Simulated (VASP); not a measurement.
# PtSe2 in VASP: a series of runs

The runs below take PtSe2 through single point, with r2SCAN.

Everything below comes from runs of VASP 6.6.1. Logs are shortened: lines on timing, memory, paths and dates and some standing lists are left out, and cuts for length are marked.

## (1) The cell of the first run

The cell holds a slab with vacuum, 3 atoms: a = 3.666 Å, b = 3.666 Å, c = 30.062 Å, α = 90.00°, β = 90.00°, γ = 120.00°.

## (2) Single point, r2SCAN (strain -1.0%)

Input file POSCAR:

```
PtSe2
1.0
    3.6657592928      0.0000000000      0.0000000000
   -1.8328796464      3.1746406718      0.0000000000
    0.0000000000      0.0000000000     30.0620632936
Pt Se
1 2
Direct
    0.0000000000      0.0000000000      0.2993806484
    0.3333333333      0.6666666667      0.3438906379
    0.6666666667      0.3333333333      0.2548706588
```

Input file INCAR.step1:

```
PREC     = Accurate       # precision mode
ENCUT    = 520            # plane-wave cutoff, eV
ISMEAR   = 0              # smearing method
SIGMA    = 0.01           # smearing width, eV
LREAL    = False          # projectors in reciprocal space
LASPH    = True           # aspherical terms in the spheres
NELM     = 100            # most SCF steps
LDIPOL   = True         
IDIPOL   = 3            
DIPOL    = 0.5 0.5 0.299
NBANDS   = 18             # bands
GGA      = PE             # functional
ALGO     = Normal         # electronic algorithm
EDIFF    = 1E-4           # SCF threshold, eV
LWAVE    = True           # write WAVECAR
LCHARG   = False          # write CHGCAR
```

Input file INCAR.step2:

```
PREC     = Accurate       # precision mode
ENCUT    = 520            # plane-wave cutoff, eV
EDIFF    = 1E-7           # SCF threshold, eV
ISMEAR   = 0              # smearing method
SIGMA    = 0.01           # smearing width, eV
LREAL    = False          # projectors in reciprocal space
LASPH    = True           # aspherical terms in the spheres
NELM     = 100            # most SCF steps
ALGO     = Normal         # electronic algorithm
ISIF     = 2              # what is computed and relaxed
LWAVE    = False          # write WAVECAR
LCHARG   = False          # write CHGCAR
LDIPOL   = True         
IDIPOL   = 3            
DIPOL    = 0.5 0.5 0.299
METAGGA  = R2SCAN         # meta-GGA
LMIXTAU  = True         
NBANDS   = 18             # bands
ISTART   = 1
```

Input file KPOINTS:

```
regular mesh
0
Gamma
  12 12 1
```

Potentials or basis: VASP PAW PBE potentials, release 64 (Pt, Se).

The run is started by

```sh
$ cat potpaw_PBE.64/Pt/POTCAR potpaw_PBE.64/Se/POTCAR > POTCAR
$ cp INCAR.step1 INCAR
$ mpirun -np 1 vasp_std > vasp.out
$ cp INCAR.step2 INCAR
$ mpirun -np 1 vasp_std > vasp.out
```

OUTCAR:

```text
PREC = Accurate
   ENCUT = 520
   EDIFF = 1E-7
   ISMEAR = 0
   LREAL = False
   LASPH = True
   NELM = 100
   ISIF = 2
   METAGGA = R2SCAN
   ISTART = 1

 ion  position               nearest neighbor table
   1  0.000  0.000  0.299-   2 2.50   2 2.50   2 2.50   3 2.50   3 2.50   3 2.50
   2  0.333  0.667  0.344-   1 2.50   1 2.50   1 2.50
   3  0.667  0.333  0.255-   1 2.50   1 2.50   1 2.50

  LATTYP: Found a hexagonal cell.
 ALAT       =     3.6657592928
 C/A-ratio  =     8.2007739441

  Lattice vectors:

 A1 = (   3.6657592928,   0.0000000000,   0.0000000000)
 A2 = (  -1.8328796464,   3.1746406718,   0.0000000000)
 A3 = (   0.0000000000,   0.0000000000,  30.0620632936)

Analysis of symmetry for initial positions (statically):
=====================================================================
 Subroutine PRICEL returns:
 Original cell was already a primitive cell.

 Routine SETGRP: Setting up the symmetry group for a
 hexagonal supercell.

 Subroutine GETGRP returns: Found 12 space group operations
 (whereof  6 operations were pure point group operations)
 out of a pool of 24 trial point group operations.

The static configuration has the point symmetry C_3v.
 The point group associated with its full space group is D_3d.

Analysis of symmetry for dynamics (positions and initial velocities):
=====================================================================
 Subroutine PRICEL returns:
 Original cell was already a primitive cell.

 Routine SETGRP: Setting up the symmetry group for a
 hexagonal supercell.

 Subroutine GETGRP returns: Found 12 space group operations
 (whereof  6 operations were pure point group operations)
 out of a pool of 24 trial point group operations.

The dynamic configuration has the point symmetry C_3v.
 The point group associated with its full space group is D_3d.

 Subroutine INISYM returns: Found 12 space group operations
 (whereof  6 operations are pure point group operations),
 and found     1 'primitive' translations

----------------------------------------------------------------------------------------

                                     Primitive cell

  volume of cell :     349.8463

  direct lattice vectors                    reciprocal lattice vectors
     3.665759293  0.000000000  0.000000000     0.272794780  0.157498140  0.000000000
    -1.832879646  3.174640672  0.000000000     0.000000000  0.314996279  0.000000000
     0.000000000  0.000000000 30.062063294     0.000000000  0.000000000  0.033264516
[... 87 lines left out ...]
   ISYM   =      2    0-nonsym 1-usesym 2-fastsym
   POTIM  = 0.5000    time-step for ionic-motion
   TEBEG  =    0.0;   TEEND  =   0.0 temperature during run
   PSTRESS=    0.0 pullay stress
   NELECT =      22.0000    total number of electrons
   NUPDOWN=      -1.0000    fix difference up-down
   EMIN   =  10.00;   EMAX   =-10.00  energy-range for DOS
   EFERMI =   0.00;   METHOD = LEGACY
   ISMEAR =     0;   SIGMA  =   0.01  broadening in eV -4-tet -1-fermi 0-gaus
   EFERMI_NEDOS =   21; number of points for ismear=-14 and -15
   IALGO  =     38    algorithm
   IMIX   =      4    mixing-type and parameters
     AMIX     =   0.40;   BMIX     =  1.00
     AMIX_MAG =   1.60;   BMIX_MAG =  1.00
  volume/ion in A,a.u.               =     116.62       786.96
  Fermi-wavevector in a.u.,A,eV,Ry     =   0.651013  1.230237  5.766401  0.423819
  Thomas-Fermi vector in A             =   1.720477
   LORBIT       =      0    0 simple, 1 ext, 2 COOP (PROOUT), +10 PAW based schemes
   METAGGA = R2SCAN    functional components
   LHFCALC =     F    Hartree Fock is set to
   AEXX    =    0.0000 exact exchange contribution
   IVDW    =     0    specifies the selected vdW correction
   LEPSILON=     F    determine dielectric tensor
   LRPA    =     F    only Hartree local field effects (RPA)
 non-spin polarized calculation
 Gauss-broadening in eV      SIGMA  =   0.01
  energy-cutoff  :      520.00
  volume of cell :      349.85
 maximum number of plane-waves:      9452
 NGX is ok and might be reduce to    28
   NGX = 13   NGY = 13   NGZ =111

 dipolmoment           0.000000      0.000000      0.000001 electrons x Angstroem

 number of electron      22.0000001 magnetization

 dipolmoment           0.000000      0.000000     -0.000000 electrons x Angstroem

 Free energy of the ion-electron system (eV)
  ---------------------------------------------------
  ext. energy  EPLUGINS =         0.00000000
  ---------------------------------------------------
  free energy    TOTEN  =       -81.43479424 eV

  energy without entropy =      -81.43479424  energy(sigma->0) =      -81.43479424

 E-fermi :  -3.8554     XC(G=0):  -2.2682

 val. band max:       -3.9472413842   @ k =   0.0833   0.0000   0.0000
 cond. band min:      -2.3823266426   @ k =   0.2500   0.0000   0.0000
 fundamental gap:      1.5649147417
 Fermi energy:        -3.8553823129

 k-point     1 :       0.0000    0.0000    0.0000
  band No.  band energies     occupation
      1     -18.6687      2.00000
      2     -16.8169      2.00000
      3      -9.4761      2.00000
      4      -9.3204      2.00000
      5      -9.3204      2.00000
      6      -7.0779      2.00000
[... 376 lines left out ...]
      5      -9.1698      2.00000
      6      -7.6504      2.00000
[... 10 lines left out ...]
     17       5.5836      0.00000
     18       5.8736      0.00000

------------------------ aborting loop because EDIFF is reached ----------------------------------------

 vacuum level on the upper side and lower side of the slab       (xc-potential included)        -0.000        -0.000

  FORCE on cell =-STRESS in cart. coord.  units (eV):
  Direction    XX          YY          ZZ          XY          YZ          ZX
  --------------------------------------------------------------------------------------
  -------------------------------------------------------------------------------------
  Total        0.8203936      0.8203936      0.0253702     -0.0000000      0.0000000     -0.0000000
  in kB        3.7571241      3.7571241      0.1161871     -0.0000000      0.0000000     -0.0000000
  external PRESSURE =       2.5434784 kB  Pullay stress =       0.0000000 kB

 VOLUME and BASIS-vectors are now :
 -----------------------------------------------------------------------------
  energy-cutoff  :      520.00
  volume of cell :      349.85
      direct lattice vectors                 reciprocal lattice vectors
     3.665759293  0.000000000  0.000000000     0.272794780  0.157498140  0.000000000
    -1.832879646  3.174640672  0.000000000     0.000000000  0.314996279  0.000000000
     0.000000000  0.000000000 30.062063294     0.000000000  0.000000000  0.033264516

 POSITION                                       TOTAL-FORCE (eV/Angst)
 -----------------------------------------------------------------------------------
      0.00000      0.00000      9.00000        -0.000000      0.000000     -0.000000
     -0.00000      2.11643     10.33806        -0.000000     -0.000000      0.014861
      1.83288      1.05821      7.66194         0.000000     -0.000000     -0.014861
 -----------------------------------------------------------------------------------
    total drift:                                0.000001     -0.000001     -0.000053

  FREE ENERGIE OF THE ION-ELECTRON SYSTEM (eV)
  ---------------------------------------------------
  free  energy   TOTEN  =       -81.4347942424 eV

  energy  without entropy=      -81.4347942424  energy(sigma->0) =      -81.43479424

 vacuum level on the upper side and lower side of the slab         1.927         1.927
```

Run time: 8.1 min. Hardware: 1 thread of AMD EPYC 9R45 (Zen 5), shared host; peak memory 0.49 GiB.

What came out:

| Item | Value |
| --- | --- |
| Free energy | -81.4348 eV |
| Largest force | 0.015 eV/Å |
| Band gap on the k mesh | 1.56 eV (least direct gap 1.90 eV) |

Forces in eV/Å, atoms in the order of the input:
```
Pt   0.000  0.000  0.000
Se   0.000  0.000  0.015
Se   0.000  0.000 -0.015
```

Levels at points of the mesh, in eV from the valence-band top:
```tsv
k point	band 9	band 10	band 11	band 12	band 13	band 14
(0.00, 0.00, 0.00)	-0.79	0.00	0.00	3.16	3.16	5.24
(0.50, 0.00, 0.00)	-2.11	-1.86	-1.64	2.63	2.87	5.05
```

Caveat: the cell differs from its parent crystal (strain -1.0%); the PAW data sets were made with another functional, which shifts forces and pressure a little; spin-orbit coupling is left out, which moves the levels of the heavy elements.

## (3) Single point, r2SCAN

This run uses another cell than the first one.

Input file POSCAR:

```
PtSe2
1.0
    3.7027871645      0.0000000000      0.0000000000
   -1.8513935822      3.2067077492      0.0000000000
    0.0000000000      0.0000000000     30.0620632936
Pt Se
1 2
Direct
    0.0000000000      0.0000000000      0.2993806484
    0.3333333333      0.6666666667      0.3432359925
    0.6666666667      0.3333333333      0.2555253042
```

Input file INCAR.step1:

```
PREC = Accurate
ENCUT = 520
ISMEAR = 0
SIGMA = 0.01
LREAL = False
LASPH = True
NELM = 100
LDIPOL = True
IDIPOL = 3
DIPOL = 0.5 0.5 0.299
NBANDS = 18
GGA = PE
ALGO = Normal
EDIFF = 1E-4
LWAVE = True
LCHARG = False
```

Input file INCAR.step2:

```
PREC = Accurate
ENCUT = 520
EDIFF = 1E-6
ISMEAR = 0
SIGMA = 0.01
LREAL = False
LASPH = True
NELM = 100
ALGO = Normal
ISIF = 2
LWAVE = False
LCHARG = False
LDIPOL = True
IDIPOL = 3
DIPOL = 0.5 0.5 0.299
METAGGA = R2SCAN
LMIXTAU = True
NBANDS = 18
ISTART = 1
```

Input file KPOINTS:

```
Automatic mesh
0
Gamma
  12 12 1
```

Potentials or basis: VASP PAW PBE potentials, release 64 (Pt, Se).

The run is started by

```sh
$ cat potpaw_PBE.64/Pt/POTCAR potpaw_PBE.64/Se/POTCAR > POTCAR
$ cp INCAR.step1 INCAR
$ mpirun -np 1 vasp_std > vasp.out
$ cp INCAR.step2 INCAR
$ mpirun -np 1 vasp_std > vasp.out
```

It took 7.7 min on 1 thread of AMD EPYC 9R45 (Zen 5), shared host; peak memory 0.5 GiB.

The run converged. Its results:

* Free energy: -81.4431 eV
* Largest force: 0.009 eV/Å
* Band gap on the k mesh: 1.60 eV (least direct gap 1.88 eV)

Forces in eV/Å, atoms in the order of the input:
```
Pt   0.000  0.000  0.000
Se   0.000  0.000  0.009
Se   0.000  0.000 -0.009
```

Levels at points of the mesh, in eV from the valence-band top:
| k point | band 8 | band 9 | band 10 | band 11 | band 12 | band 13 | band 14 | band 15 |
| --- | --- | --- | --- | --- | --- | --- | --- | --- |
| (0.00, 0.00, 0.00) | -1.32 | -0.64 | 0.00 | 0.00 | 3.18 | 3.18 | 5.28 | 5.86 |
| (0.50, 0.00, 0.00) | -2.42 | -2.06 | -1.87 | -1.49 | 2.64 | 2.91 | 5.12 | 6.79 |

Caveat: the PAW data sets were made with another functional, which shifts forces and pressure a little; spin-orbit coupling is left out, which moves the levels of the heavy elements.
